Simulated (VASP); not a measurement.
# NbP in VASP: a series of runs

The runs below take NbP through single point, with PBEsol.

Program: VASP 6.6.1. These are calculated values, not measurements. Logs are shortened: lines on timing, memory, paths and dates and some standing lists are left out, and cuts for length are marked.

### Step 1. The cell of the first run

The cell holds a slab with vacuum, 8 atoms: a = 3.320 Å, b = 3.320 Å, c = 24.396 Å, α = 90.00°, β = 90.00°, γ = 90.00°.

### Step 2. Single point, PBEsol

Contents of INCAR:

```
PREC     = Accurate       # precision mode
ENCUT    = 520            # plane-wave cutoff, eV
EDIFF    = 1E-7           # SCF threshold, eV
ISMEAR   = 0              # smearing method
SIGMA    = 0.1            # smearing width, eV
LREAL    = F              # projectors in reciprocal space
LASPH    = T              # aspherical terms in the spheres
NELM     = 60             # most SCF steps
ALGO     = Normal         # electronic algorithm
ISIF     = 2              # what is computed and relaxed
LWAVE    = F              # write WAVECAR
LCHARG   = F              # write CHGCAR
LDIPOL   = T            
IDIPOL   = 3            
DIPOL    = 0.5 0.5 0.500
GGA      = PS             # functional
NBANDS   = 46             # bands
```

Contents of KPOINTS:

```
Automatic mesh
0
Gamma
  10 10 1
```

Contents of POSCAR:

```
NbP
1.0
    3.3202500350      0.0000000000      0.0000000000
    0.0000000000      3.3202500350      0.0000000000
    0.0000000000      0.0000000000     24.3964668336
Nb P
4 4
Direct
    0.5000000000      0.5000000000      0.3074215644
    0.0000000000      0.5000000000      0.4231185214
    0.0000000000      0.0000000000      0.5388154783
    0.5000000000      0.0000000000      0.6545124353
    0.0000000000      0.0000000000      0.3454875647
    0.5000000000      0.0000000000      0.4611845217
    0.5000000000      0.5000000000      0.5768814786
    0.0000000000      0.5000000000      0.6925784356
```

Potentials or basis: VASP PAW PBE potentials, release 64 (Nb_sv, P).

The run is started by

```
$ cat potpaw_PBE.64/Nb_sv/POTCAR potpaw_PBE.64/P/POTCAR > POTCAR
$ mpirun -np 1 vasp_std > vasp.out
```

OUTCAR:

```text
PREC = Accurate
   ENCUT = 520
   EDIFF = 1E-7
   ISMEAR = 0
   LREAL = F
   LASPH = T
   NELM = 60
   ISIF = 2
   GGA = PS

 ion  position               nearest neighbor table
   1  0.500  0.500  0.307-   5 2.52   5 2.52   5 2.52   5 2.52
   2  0.000  0.500  0.423-   5 2.52   5 2.52   6 2.52   6 2.52   6 2.52   6 2.52
   3  0.000  0.000  0.539-   6 2.52   6 2.52   7 2.52   7 2.52   7 2.52   7 2.52
   4  0.500  0.000  0.655-   7 2.52   7 2.52   8 2.52   8 2.52   8 2.52   8 2.52
   5  0.000  0.000  0.345-   2 2.52   2 2.52   1 2.52   1 2.52   1 2.52   1 2.52
   6  0.500  0.000  0.461-   3 2.52   3 2.52   2 2.52   2 2.52   2 2.52   2 2.52
   7  0.500  0.500  0.577-   4 2.52   4 2.52   3 2.52   3 2.52   3 2.52   3 2.52
   8  0.000  0.500  0.693-   4 2.52   4 2.52   4 2.52   4 2.52

  LATTYP: Found a simple tetragonal cell.
 ALAT       =     3.3202500350
 C/A-ratio  =     7.3477800095

  Lattice vectors:

 A1 = (   3.3202500350,   0.0000000000,   0.0000000000)
 A2 = (   0.0000000000,   3.3202500350,   0.0000000000)
 A3 = (   0.0000000000,   0.0000000000,  24.3964668336)

Analysis of symmetry for initial positions (statically):
=====================================================================
 Subroutine PRICEL returns:
 Original cell was already a primitive cell.

 Routine SETGRP: Setting up the symmetry group for a
 simple tetragonal supercell.

 Subroutine GETGRP returns: Found  4 space group operations
 (whereof  4 operations were pure point group operations)
 out of a pool of 16 trial point group operations.

The static configuration has the point symmetry C_2v.

Analysis of symmetry for dynamics (positions and initial velocities):
=====================================================================
 Subroutine PRICEL returns:
 Original cell was already a primitive cell.

 Routine SETGRP: Setting up the symmetry group for a
 simple tetragonal supercell.

 Subroutine GETGRP returns: Found  4 space group operations
 (whereof  4 operations were pure point group operations)
 out of a pool of 16 trial point group operations.

The dynamic configuration has the point symmetry C_2v.

 Subroutine INISYM returns: Found  4 space group operations
 (whereof  4 operations are pure point group operations),
 and found     1 'primitive' translations

----------------------------------------------------------------------------------------

                                     Primitive cell

  volume of cell :     268.9481

  direct lattice vectors                    reciprocal lattice vectors
     3.320250035  0.000000000  0.000000000     0.301182137  0.000000000  0.000000000
     0.000000000  3.320250035  0.000000000     0.000000000  0.301182137  0.000000000
     0.000000000  0.000000000 24.396466834     0.000000000  0.000000000  0.040989542

  length of vectors
     3.320250035  3.320250035 24.396466834     0.301182137  0.301182137  0.040989542

  position of ions in fractional coordinates (direct lattice)
     0.500000000  0.500000000  0.307421564
     0.000000000  0.500000000  0.423118521
     0.000000000  0.000000000  0.538815478
     0.500000000  0.000000000  0.654512435
     0.000000000  0.000000000  0.345487565
     0.500000000  0.000000000  0.461184522
     0.500000000  0.500000000  0.576881479
     0.000000000  0.500000000  0.692578436

  ion indices of the primitive-cell ions
   primitive index   ion index
                 1           1
                 2           2
                 3           3
                 4           4
                 5           5
                 6           6
                 7           7
                 8           8

----------------------------------------------------------------------------------------

 KPOINTS: Automatic mesh

Automatic generation of k-mesh.
 Grid dimensions read from file:
 generate k-points for:   10   10    1

 Generating k-lattice:

  Cartesian coordinates                     Fractional coordinates (reciprocal lattice)
     0.030118214  0.000000000  0.000000000     0.100000000  0.000000000  0.000000000
     0.000000000  0.030118214  0.000000000     0.000000000  0.100000000  0.000000000
     0.000000000  0.000000000  0.040989542     0.000000000  0.000000000  1.000000000

  Length of vectors
     0.030118214  0.030118214  0.040989542

  Shift w.r.t. Gamma in fractional coordinates (k-lattice)
     0.000000000  0.000000000  0.000000000

 Subroutine IBZKPT returns following result:
 ===========================================

 Found     36 irreducible k-points:

 Following reciprocal coordinates:
            Coordinates               Weight
  0.000000  0.000000  0.000000      1.000000
  0.100000  0.000000  0.000000      2.000000
  0.000000  0.100000  0.000000      2.000000
  0.200000  0.000000  0.000000      2.000000
  0.000000  0.200000  0.000000      2.000000
  0.300000  0.000000  0.000000      2.000000
[... 16 lines left out ...]
 -0.200000  0.300000  0.000000      4.000000
  0.400000  0.200000  0.000000      4.000000
 [... further k-points ...]
   k-points           NKPTS =     36   k-points in BZ     NKDIM =     36   number of bands    NBANDS=     46
   number of dos      NEDOS =    301   number of ions     NIONS =      8
   total plane-waves  NPLWV = 150528
   dimension x,y,z NGX =    28 NGY =   28 NGZ =  192
   dimension x,y,z NGXF=    56 NGYF=   56 NGZF=  384
   ions per type =               4   4
   NGX,Y,Z   is equivalent  to a cutoff of  14.02, 14.02, 13.08 a.u.
   NGXF,Y,Z  is equivalent  to a cutoff of  28.04, 28.04, 26.17 a.u.
 SYSTEM =  unknown system
   PREC   = accura    normal or accurate (medium, high low for compatibility)
   ISTART =      0    job   : 0-new  1-cont  2-samecut
   ICHARG =      2    charge: 1-file 2-atom 10-const
   ISPIN  =      1    spin polarized calculation?
   LNONCOLLINEAR =      F non collinear calculations
   LSORBIT =      F    spin-orbit coupling
   LASPH  =      T    aspherical Exc in radial PAW
   ENCUT  =  520.0 eV  38.22 Ry    6.18 a.u.   6.17  6.17 45.36*2*pi/ulx,y,z
   NELM   =     60;   NELMIN=  2; NELMDL= -5     # of ELM steps
   EDIFF  = 0.1E-06   stopping-criterion for ELM
   LREAL  =      F    real-space projection
   EDIFFG = 0.1E-05   stopping-criterion for IOM
   NSW    =      0    number of steps for IOM
   IBRION =     -1    ionic relax: 0-MD 1-quasi-New 2-CG
   NFREE  =      0    steps in history (QN), initial steepest desc. (CG)
   ISIF   =      2    stress and relaxation
   ISYM   =      2    0-nonsym 1-usesym 2-fastsym
   POTIM  = 0.5000    time-step for ionic-motion
   TEBEG  =    0.0;   TEEND  =   0.0 temperature during run
   PSTRESS=    0.0 pullay stress
   NELECT =      72.0000    total number of electrons
   NUPDOWN=      -1.0000    fix difference up-down
   EMIN   =  10.00;   EMAX   =-10.00  energy-range for DOS
   EFERMI =   0.00;   METHOD = LEGACY
   ISMEAR =     0;   SIGMA  =   0.10  broadening in eV -4-tet -1-fermi 0-gaus
   EFERMI_NEDOS =   21; number of points for ismear=-14 and -15
   IALGO  =     38    algorithm
   IMIX   =      4    mixing-type and parameters
     AMIX     =   0.40;   BMIX     =  1.00
     AMIX_MAG =   1.60;   BMIX_MAG =  1.00
  volume/ion in A,a.u.               =      33.62       226.87
  Fermi-wavevector in a.u.,A,eV,Ry     =   1.055106  1.993862 15.146672  1.113249
  Thomas-Fermi vector in A             =   2.190292
   LORBIT       =      0    0 simple, 1 ext, 2 COOP (PROOUT), +10 PAW based schemes
   GGA     = PS    functional components
   LHFCALC =     F    Hartree Fock is set to
   AEXX    =    0.0000 exact exchange contribution
   IVDW    =     0    specifies the selected vdW correction
   LEPSILON=     F    determine dielectric tensor
   LRPA    =     F    only Hartree local field effects (RPA)
 non-spin polarized calculation
 Gauss-broadening in eV      SIGMA  =   0.10
  energy-cutoff  :      520.00
  volume of cell :      268.95
 maximum number of plane-waves:      7312
 NGX is ok and might be reduce to    28

 dipolmoment           0.000000      0.000000     -0.014545 electrons x Angstroem

 number of electron      71.9999999 magnetization

 dipolmoment           0.000000      0.000000      0.066859 electrons x Angstroem

 Free energy of the ion-electron system (eV)
  ---------------------------------------------------
  ext. energy  EPLUGINS =         0.00000000
  ---------------------------------------------------
  free energy    TOTEN  =       -72.16133860 eV

  energy without entropy =      -72.13164297  energy(sigma->0) =      -72.14649079

 E-fermi :   2.5212     XC(G=0):  -6.4899

 val. band max:        2.5137372878   @ k =   0.0000   0.5000   0.0000
 cond. band min:       2.5263760645   @ k =  -0.1000   0.4000   0.0000
 fundamental gap:      0.0126387767
 Fermi energy:         2.5212339953

 k-point     1 :       0.0000    0.0000    0.0000
  band No.  band energies     occupation
      1     -52.4058      2.00000
      2     -52.2213      2.00000
      3     -52.1379      2.00000
      4     -52.0716      2.00000
      5     -28.5903      2.00000
      6     -28.4986      2.00000
[... 38 lines left out ...]
     45       5.7044      0.00000
     46       5.7277      0.00000

 k-point     2 :       0.1000    0.0000    0.0000
  band No.  band energies     occupation
      1     -52.4039      2.00000
      2     -52.2194      2.00000
      3     -52.1361      2.00000
      4     -52.0698      2.00000
      5     -28.5853      2.00000
      6     -28.4943      2.00000
[... 38 lines left out ...]
     45       5.5368      0.00000
     46       5.9431      0.00000

 k-point     3 :       0.0000    0.1000    0.0000
  band No.  band energies     occupation
      1     -52.4040      2.00000
      2     -52.2193      2.00000
      3     -52.1358      2.00000
      4     -52.0700      2.00000
      5     -28.5865      2.00000
      6     -28.4947      2.00000
[... 38 lines left out ...]
     45       5.6655      0.00000
     46       5.9652      0.00000

 k-point     4 :       0.2000    0.0000    0.0000
  band No.  band energies     occupation
      1     -52.3991      2.00000
      2     -52.2145      2.00000
      3     -52.1314      2.00000
      4     -52.0648      2.00000
      5     -28.5744      2.00000
      6     -28.4884      2.00000
[... 920 lines left out ...]
     45       5.9086      0.00000
     46       6.2213      0.00000

 k-point    23 :      -0.2000    0.3000    0.0000
  band No.  band energies     occupation
      1     -52.3867      2.00000
      2     -52.2015      2.00000
      3     -52.1168      2.00000
      4     -52.0538      2.00000
      5     -28.5904      2.00000
      6     -28.5464      2.00000
[... 38 lines left out ...]
     45       6.1542      0.00000
     46       6.2449      0.00000

 k-point    24 :       0.4000    0.2000    0.0000
  band No.  band energies     occupation
      1     -52.3818      2.00000
      2     -52.1968      2.00000
      3     -52.1134      2.00000
      4     -52.0480      2.00000
      5     -28.6313      2.00000
      6     -28.5374      2.00000
[... 38 lines left out ...]
     45       5.9057      0.00000
     46       6.0685      0.00000

 [... further k-points ...]

------------------------ aborting loop because EDIFF is reached ----------------------------------------

 vacuum level on the upper side and lower side of the slab       (xc-potential included)         0.429        -0.679

  FORCE on cell =-STRESS in cart. coord.  units (eV):
  Direction    XX          YY          ZZ          XY          YZ          ZX
  --------------------------------------------------------------------------------------
  -------------------------------------------------------------------------------------
  Total       -4.2335616     -3.8590694     -1.8060506      0.0000000      0.0000000      0.0000000
  in kB      -25.2201667    -22.9892420    -10.7590016      0.0000000      0.0000000      0.0000000
  external PRESSURE =     -19.6561368 kB  Pullay stress =       0.0000000 kB

 VOLUME and BASIS-vectors are now :
 -----------------------------------------------------------------------------
  energy-cutoff  :      520.00
  volume of cell :      268.95
      direct lattice vectors                 reciprocal lattice vectors
     3.320250035  0.000000000  0.000000000     0.301182137  0.000000000  0.000000000
     0.000000000  3.320250035  0.000000000     0.000000000  0.301182137  0.000000000
     0.000000000  0.000000000 24.396466834     0.000000000  0.000000000  0.040989542

 POSITION                                       TOTAL-FORCE (eV/Angst)
 -----------------------------------------------------------------------------------
      1.66013      1.66013      7.50000         0.000000      0.000000      1.010274
      0.00000      1.66013     10.32260         0.000000      0.000000     -0.334528
      0.00000      0.00000     13.14519         0.000000      0.000000     -0.281951
      1.66013      0.00000     15.96779         0.000000      0.000000      0.330366
      0.00000      0.00000      8.42868         0.000000      0.000000     -0.718627
      1.66013      0.00000     11.25127         0.000000      0.000000      0.188246
      1.66013      1.66013     14.07387         0.000000      0.000000      0.078894
      0.00000      1.66013     16.89647         0.000000      0.000000     -0.272674
 -----------------------------------------------------------------------------------
    total drift:                                0.000000      0.000000      0.000475

  FREE ENERGIE OF THE ION-ELECTRON SYSTEM (eV)
  ---------------------------------------------------
  free  energy   TOTEN  =       -72.1613385993 eV

  energy  without entropy=      -72.1316429728  energy(sigma->0) =      -72.14649079

 vacuum level on the upper side and lower side of the slab         7.789         6.648
```

Wall time 19 min (1 thread of AMD EPYC 7R13, shared host); peak memory 0.61 GiB.

What came out:

```yaml
Free_energy: -72.1613 eV
Largest_force: 1.010 eV/Å
Band_gap_on_the_k_mesh: zero (bands 36 and 37 overlap by 1.33 eV)
```

Forces on the atoms (eV/Å):
```
Nb   0.000  0.000  1.010
Nb   0.000  0.000 -0.335
Nb   0.000  0.000 -0.282
Nb   0.000  0.000  0.330
P    0.000  0.000 -0.719
P    0.000  0.000  0.188
P    0.000  0.000  0.079
P    0.000  0.000 -0.273
```

Levels at points of the mesh, in eV from the Fermi level:
```tsv
k point	band 33	band 34	band 35	band 36	band 37	band 38	band 39	band 40
(0.00, 0.00, 0.00)	-0.98	-0.94	-0.22	-0.20	-0.04	0.97	1.18	1.44
(0.50, 0.00, 0.00)	-1.44	-0.95	0.08	0.09	0.33	0.56	0.91	1.11
(0.00, 0.50, 0.00)	-0.85	-0.72	-0.01	0.07	0.13	0.25	0.35	1.53
(0.50, 0.50, 0.00)	-0.73	-0.33	-0.31	1.11	1.12	1.92	2.49	3.19
```

Caveat: the PAW data sets were made with another functional, which shifts forces and pressure a little.

### Step 3. Single point, PBEsol

Contents of INCAR:

```
PREC = Accurate ; ENCUT = 520
EDIFF = 1E-6 ; ISMEAR = 0
SIGMA = 0.1 ; LREAL = False
LASPH = True ; NELM = 60
ALGO = Normal ; ISIF = 2
LWAVE = False ; LCHARG = True
LDIPOL = True ; IDIPOL = 3
DIPOL = 0.5 0.5 0.500 ; GGA = PS
LELF = True ; LVHAR = True
LVACPOTAV = True ; NBANDS = 46
```

KPOINTS is that of step 2.

Contents of POSCAR:

```
NbP
1.0
    3.3202500350      0.0000000000      0.0000000000
    0.0000000000      3.3202500350      0.0000000000
    0.0000000000      0.0000000000     24.3964668336
Nb P
4 4
Direct
    0.5000000000      0.5000000000      0.3113093637
    0.0000000000      0.5000000000      0.4225652202
    0.0000000000      0.0000000000      0.5380855123
    0.5000000000      0.0000000000      0.6547077598
    0.0000000000      0.0000000000      0.3447122300
    0.5000000000      0.0000000000      0.4609874752
    0.5000000000      0.5000000000      0.5766726202
    0.0000000000      0.5000000000      0.6909598186
```

Potentials or basis: VASP PAW PBE potentials, release 64 (Nb_sv, P).

The run is started by

```
$ cat potpaw_PBE.64/Nb_sv/POTCAR potpaw_PBE.64/P/POTCAR > POTCAR
$ mpirun -np 1 vasp_std > vasp.out
```

It took 18 min on 1 thread of AMD EPYC 7R13, shared host; peak memory 0.61 GiB.

The run converged. Its results:

```
Free energy            : -72.2282 eV
Largest force          : 0.015 eV/Å
Band gap on the k mesh : zero (bands 36 and 37 overlap by 1.19 eV)
```

Forces in eV/Å, atoms in the order of the input:
```
Nb   0.000  0.000  0.010
Nb   0.000  0.000  0.011
Nb   0.000  0.000 -0.002
Nb   0.000  0.000 -0.012
P    0.000  0.000 -0.015
P    0.000  0.000  0.005
P    0.000  0.000  0.004
P    0.000  0.000 -0.001
```

Levels at points of the mesh, in eV from the Fermi level:
| k point | band 33 | band 34 | band 35 | band 36 | band 37 | band 38 | band 39 | band 40 |
| --- | --- | --- | --- | --- | --- | --- | --- | --- |
| (0.00, 0.00, 0.00) | -0.94 | -0.89 | -0.23 | -0.19 | -0.07 | 0.90 | 1.12 | 1.41 |
| (0.50, 0.00, 0.00) | -1.39 | -0.87 | 0.06 | 0.17 | 0.42 | 0.56 | 1.19 | 1.32 |
| (0.00, 0.50, 0.00) | -0.77 | -0.50 | 0.11 | 0.13 | 0.20 | 0.21 | 0.44 | 1.54 |
| (0.50, 0.50, 0.00) | -0.66 | -0.36 | -0.23 | 0.96 | 0.97 | 1.91 | 2.60 | 3.23 |

Caveat: the PAW data sets were made with another functional, which shifts forces and pressure a little.

The gap in the log of VASP goes by the Fermi energy; the results here count the filled bands.